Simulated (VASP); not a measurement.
CuI, 2 atoms in the cell. The structure is cubic, space group F-43m (No. 216). Conventional cell: a = 5.841 Å, b = 5.841 Å, c = 5.841 Å, α = 90.00°, β = 90.00°, γ = 90.00°. Within 3.3 Å of Cu (site symmetry -43m) lie 4 I at 2.53 Å. I (site symmetry -43m) has 4 Cu at 2.53 Å within 3.3 Å. 

```yaml
Program: VASP 6.6.1
Task: relaxation of cell and atoms
Functional: LDA
Potentials_or_basis: VASP PAW LDA potentials, release 64 (Cu, I)
Cutoff: 600 eV
k_mesh: 8 × 8 × 8
Occupations: gaussian, width 0.02 eV
Spin: no spin polarisation
Target_pressure: 0.63 GPa
Dipole_correction: no
Further_INCAR_settings: ALGO = Normal; EDIFF = 1e-07; IBRION = 2; EDIFFG = -0.002; NSW = 100; ISIF = 3
```

Potentials or basis: VASP PAW LDA potentials, release 64 (Cu, I).

Launch:

```sh
$ cat potpaw_LDA.64/Cu/POTCAR potpaw_LDA.64/I/POTCAR > POTCAR
$ mpirun -np 1 vasp_std > vasp.out
```

Hardware: 1 thread of Intel Xeon 8481C (shared host).

Q: How long does it take, and how much memory?

A: Wall time 36 s on 1 thread of Intel Xeon 8481C, with other jobs on the host, peak memory 0.19 GiB. Counts: scf iterations 32, k points 29, ion steps 3.
